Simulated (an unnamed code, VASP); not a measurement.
**Tl: VASP beside the unnamed code**

```
CELL_PARAMETERS angstrom
-1.72932 1.72932 2.44526
1.72932 -1.72932 2.44526
1.72932 1.72932 -2.44526
ATOMIC_POSITIONS crystal
Tl 0.00000 0.00000 0.00000
```

Alike in both runs: task single point; functional PBE; dispersion D3(BJ); k mesh 20 × 20 × 20; occupations gaussian, width 0.15 eV; no spin polarisation.

```csv
,VASP,unnamed code
version,VASP 6.6.1,unnamed code
potentials or method,"VASP PAW PBE potentials, release 64 (Tl_d)","scalar-relativistic, plane waves, PAW"
plane-wave cutoff (eV),520,420
valence electrons in the cell,13,13
```

|  | VASP | unnamed code | unnamed code less VASP |
| --- | --- | --- | --- |
| gap on the k mesh at the Fermi level (eV) | none | none | - |
| pressure (GPa) | 0.0 | 0.1 | +0.06 |

A gap of «none» marks a metal or a gap that the smearing closes.

Neither program's run includes spin-orbit coupling.
